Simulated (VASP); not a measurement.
# GaSe4 (R3m) in VASP: single point with PBE

Aim: the single point of GaSe4 with PBE.

Program: VASP 6.6.1. These are calculated values, not measurements. Logs are shortened: lines on timing, memory, paths and dates and some standing lists are left out, and cuts for length are marked.

## Step 1: The cell of the first run

Symmetry: R3m, No. 160, trigonal system. Conventional cell: a = 6.810 Å, b = 6.810 Å, c = 11.178 Å, α = 90.00°, β = 90.00°, γ = 120.00°. Ga (site symmetry 3m) has 9 Se at 2.86 to 3.72 Å within 3.8 Å. Se (site symmetry m) has 4 Se at 2.41 to 3.20 Å and 1 Ga at 2.86 Å within 3.3 Å. Within 3.3 Å of Se (site symmetry 3m) lie 6 Se at 2.41 to 3.20 Å.

The cell was generated, and may not be a known phase.

## Step 2: Single point, PBE

File INCAR:

```
SYSTEM = GaSe4
ALGO = Normal
EDIFF = 1E-6
ENCUT = 500
GGA = PE
GGA_COMPAT = .False.
ISIF = 2
ISMEAR = 0
LASPH = .True.
LCHARG = .False.
LREAL = .False.
LWAVE = .False.
NBANDS = 26
NELM = 120
PREC = Accurate
SIGMA = 0.2
```

File KPOINTS:

```
k-points
0
Gamma
  3 3 3
  0 0 0
```

File POSCAR:

```
GaSe4
1.0
    3.4048794318      1.9658080565      3.7261644333
   -3.4048794318      1.9658080565      3.7261644333
    0.0000000000     -3.9316161130      3.7261644333
Ga Se
1 4
Direct
    0.8658345013      0.8658345013      0.8658345013
    0.5153871123      0.9620713733      0.5153871123
    0.5153871123      0.5153871123      0.9620713733
    0.9620713733      0.5153871123      0.5153871123
    0.4245670308      0.4245670308      0.4245670308
```

Potentials or basis: VASP PAW PBE potentials, release 64 (Ga_d, Se).

On the command line:

```bash
$ cat potpaw_PBE.64/Ga_d/POTCAR potpaw_PBE.64/Se/POTCAR > POTCAR
$ mpirun -np 1 vasp_std > vasp.out
```

OUTCAR:

```text
SYSTEM = GaSe4
   EDIFF = 1E-6
   ENCUT = 500
   GGA = PE
   ISIF = 2
   ISMEAR = 0
   LASPH = .True.
   LREAL = .False.
   NELM = 120
   PREC = Accurate

 ion  position               nearest neighbor table
   1  0.866  0.866  0.866-   3 2.86   2 2.86   4 2.86
   2  0.515  0.962  0.515-   5 2.41   1 2.86
   3  0.515  0.515  0.962-   5 2.41   1 2.86
   4  0.962  0.515  0.515-   5 2.41   1 2.86
   5  0.425  0.425  0.425-   3 2.41   2 2.41   4 2.41

  LATTYP: Found a trigonal (rhomboedric) cell.
 ALAT       =     5.4168170215
 COS(alpha) =     0.2097852341

  Lattice vectors:

 A1 = (   3.4048794318,   1.9658080565,   3.7261644333)
 A2 = (  -3.4048794318,   1.9658080565,   3.7261644333)
 A3 = (   0.0000000000,  -3.9316161130,   3.7261644333)

Analysis of symmetry for initial positions (statically):
=====================================================================
 Subroutine PRICEL returns:
 Original cell was already a primitive cell.

 Routine SETGRP: Setting up the symmetry group for a
 trigonal (rhombohedral) supercell.

 Subroutine GETGRP returns: Found  6 space group operations
 (whereof  6 operations were pure point group operations)
 out of a pool of 12 trial point group operations.

The static configuration has the point symmetry C_3v.

Analysis of symmetry for dynamics (positions and initial velocities):
=====================================================================
 Subroutine PRICEL returns:
 Original cell was already a primitive cell.

 Routine SETGRP: Setting up the symmetry group for a
 trigonal (rhombohedral) supercell.

 Subroutine GETGRP returns: Found  6 space group operations
 (whereof  6 operations were pure point group operations)
 out of a pool of 12 trial point group operations.

The dynamic configuration has the point symmetry C_3v.

 Subroutine INISYM returns: Found  6 space group operations
 (whereof  6 operations are pure point group operations),
 and found     1 'primitive' translations

----------------------------------------------------------------------------------------

                                     Primitive cell

  volume of cell :     149.6429

[... 71 lines left out ...]
   LSORBIT =      F    spin-orbit coupling
   LASPH  =      T    aspherical Exc in radial PAW
   ENCUT  =  500.0 eV  36.75 Ry    6.06 a.u.   9.88  9.88  9.88*2*pi/ulx,y,z
   NELM   =    120;   NELMIN=  2; NELMDL= -5     # of ELM steps
   EDIFF  = 0.1E-05   stopping-criterion for ELM
   LREAL  =      F    real-space projection
   EDIFFG = 0.1E-04   stopping-criterion for IOM
   NSW    =      0    number of steps for IOM
   IBRION =     -1    ionic relax: 0-MD 1-quasi-New 2-CG
   NFREE  =      0    steps in history (QN), initial steepest desc. (CG)
   ISIF   =      2    stress and relaxation
   ISYM   =      2    0-nonsym 1-usesym 2-fastsym
   POTIM  = 0.5000    time-step for ionic-motion
   TEBEG  =    0.0;   TEEND  =   0.0 temperature during run
   PSTRESS=    0.0 pullay stress
   NELECT =      37.0000    total number of electrons
   NUPDOWN=      -1.0000    fix difference up-down
   EMIN   =  10.00;   EMAX   =-10.00  energy-range for DOS
   EFERMI =   0.00;   METHOD = LEGACY
   ISMEAR =     0;   SIGMA  =   0.20  broadening in eV -4-tet -1-fermi 0-gaus
   EFERMI_NEDOS =   21; number of points for ismear=-14 and -15
   IALGO  =     38    algorithm
   IMIX   =      4    mixing-type and parameters
     AMIX     =   0.40;   BMIX     =  1.00
     AMIX_MAG =   1.60;   BMIX_MAG =  1.00
  volume/ion in A,a.u.               =      29.93       201.97
  Fermi-wavevector in a.u.,A,eV,Ry     =   1.027519  1.941730 14.364979  1.055796
  Thomas-Fermi vector in A             =   2.161469
   LORBIT       =      0    0 simple, 1 ext, 2 COOP (PROOUT), +10 PAW based schemes
   GGA     = PE    functional components
   LHFCALC =     F    Hartree Fock is set to
   AEXX    =    0.0000 exact exchange contribution
   IVDW    =     0    specifies the selected vdW correction
   LEPSILON=     F    determine dielectric tensor
   LRPA    =     F    only Hartree local field effects (RPA)
 non-spin polarized calculation
 Gauss-broadening in eV      SIGMA  =   0.20
  energy-cutoff  :      500.00
  volume of cell :      149.64
 maximum number of plane-waves:      3827
   NGX = 19   NGY = 19   NGZ = 19

 number of electron      37.0000002 magnetization

 Free energy of the ion-electron system (eV)
  ---------------------------------------------------
  ext. energy  EPLUGINS =         0.00000000
  ---------------------------------------------------
  free energy    TOTEN  =       -16.01816369 eV

  energy without entropy =      -15.95046645  energy(sigma->0) =      -15.98431507

 E-fermi :   1.7357     XC(G=0):  -8.3582

 val. band max:        1.6449491186   @ k =   0.3333   0.0000   0.0000
 cond. band min:       1.7992651670   @ k =   0.3333   0.3333   0.0000
 fundamental gap:      0.1543160483
 Fermi energy:         1.7357370305

 k-point     1 :       0.0000    0.0000    0.0000
  band No.  band energies     occupation
      1     -13.9620      2.00000
      2     -12.0671      2.00000
      3     -12.0671      2.00000
      4     -12.0521      2.00000
      5     -12.0521      2.00000
      6     -12.0472      2.00000
[... 163 lines left out ...]
     25       6.5328      0.00000
     26       7.8448      0.00000

------------------------ aborting loop because EDIFF is reached ----------------------------------------

  FORCE on cell =-STRESS in cart. coord.  units (eV):
  Direction    XX          YY          ZZ          XY          YZ          ZX
  --------------------------------------------------------------------------------------
  -------------------------------------------------------------------------------------
  Total        0.6947124      0.6947124      0.6201039      0.0000000      0.0000000      0.0000000
  in kB        7.4380577      7.4380577      6.6392489      0.0000000      0.0000000      0.0000000
  external PRESSURE =       7.1717881 kB  Pullay stress =       0.0000000 kB

 VOLUME and BASIS-vectors are now :
 -----------------------------------------------------------------------------
  energy-cutoff  :      500.00
  volume of cell :      149.64
      direct lattice vectors                 reciprocal lattice vectors
     3.404879432  1.965808057  3.726164433     0.146848078  0.084782777  0.089457494
    -3.404879432  1.965808057  3.726164433    -0.146848078  0.084782777  0.089457494
     0.000000000 -3.931616113  3.726164433     0.000000000 -0.169565555  0.089457494

 POSITION                                       TOTAL-FORCE (eV/Angst)
 -----------------------------------------------------------------------------------
      0.00000      0.00000      9.67873        -0.000000      0.000000      0.088549
     -1.52091      0.87810      7.42567        -0.013428      0.007753     -0.042840
      0.00000     -1.75619      7.42567        -0.000000     -0.015505     -0.042840
      1.52091      0.87810      7.42567         0.013428      0.007753     -0.042840
      0.00000      0.00000      4.74602        -0.000000      0.000000      0.039971
 -----------------------------------------------------------------------------------
    total drift:                               -0.000000     -0.000000      0.000697

  FREE ENERGIE OF THE ION-ELECTRON SYSTEM (eV)
  ---------------------------------------------------
  free  energy   TOTEN  =       -16.0181636862 eV

  energy  without entropy=      -15.9504664537  energy(sigma->0) =      -15.98431507
```

OSZICAR:

```text
N       E                     dE             d eps       ncg     rms          rms(c)
DAV:   1     0.279045490047E+03    0.27905E+03   -0.14962E+04   312   0.141E+03
DAV:   2     0.210356353660E+02   -0.25801E+03   -0.24798E+03   360   0.328E+02
DAV:   3    -0.148981141176E+02   -0.35934E+02   -0.35178E+02   402   0.115E+02
DAV:   4    -0.163622516762E+02   -0.14641E+01   -0.14334E+01   384   0.243E+01
DAV:   5    -0.163907017351E+02   -0.28450E-01   -0.28417E-01   356   0.318E+00    0.721E+00
DAV:   6    -0.160334593347E+02    0.35724E+00   -0.58509E-01   364   0.431E+00    0.424E+00
DAV:   7    -0.160206271998E+02    0.12832E-01   -0.27396E-01   342   0.217E+00    0.191E+00
DAV:   8    -0.160177444441E+02    0.28828E-02   -0.14660E-02   380   0.732E-01    0.483E-01
DAV:   9    -0.160180548598E+02   -0.31042E-03   -0.36738E-03   354   0.354E-01    0.911E-02
DAV:  10    -0.160181021223E+02   -0.47262E-04   -0.42361E-04   328   0.113E-01    0.411E-02
DAV:  11    -0.160181482945E+02   -0.46172E-04   -0.83469E-05   342   0.495E-02    0.115E-02
DAV:  12    -0.160181596423E+02   -0.11348E-04   -0.20589E-05   338   0.252E-02    0.663E-03
DAV:  13    -0.160181633746E+02   -0.37323E-05   -0.41371E-06   280   0.113E-02    0.268E-03
DAV:  14    -0.160181636862E+02   -0.31158E-06   -0.44971E-07   258   0.413E-03
   1 F= -.16018164E+02 E0= -.15984315E+02  d E =-.676972E-01
```

Run time: 44 s. Hardware: 1 thread of Intel Xeon 8481C, shared host; peak memory 0.24 GiB.

Results:

| Property | Result |
| --- | --- |
| Free energy | -16.0182 eV |
| Pressure | 0.7 GPa |
| Largest force | 0.089 eV/Å |
| Band gap on the k mesh | zero (an odd number of electrons rules out a gap without spin polarisation) |

Forces in eV/Å, atoms in the order of the input:
```
Ga   0.000  0.000  0.089
Se  -0.013  0.008 -0.043
Se   0.000 -0.016 -0.043
Se   0.013  0.008 -0.043
Se   0.000  0.000  0.040
```

Stress tensor (GPa, compression positive):
```
0.74 0.00 0.00
0.00 0.74 0.00
0.00 0.00 0.66
```

Levels at points of the mesh, in eV from the Fermi level:
| k point | band 14 | band 15 | band 16 | band 17 | band 18 | band 19 | band 20 | band 21 | band 22 | band 23 |
| --- | --- | --- | --- | --- | --- | --- | --- | --- | --- | --- |
| (0.00, 0.00, 0.00) | -1.86 | -1.86 | -1.64 | -0.77 | -0.77 | 0.21 | 0.73 | 2.77 | 2.77 | 3.88 |

Caveat: the k points lie up to 0.40 Å⁻¹ apart, too coarse for converged energies and pressures of a metal; an odd number of electrons without spin polarisation forces a metal; a magnetic or distorted state may lie lower.

The gap in the log of VASP goes by the Fermi energy; the results here count the filled bands.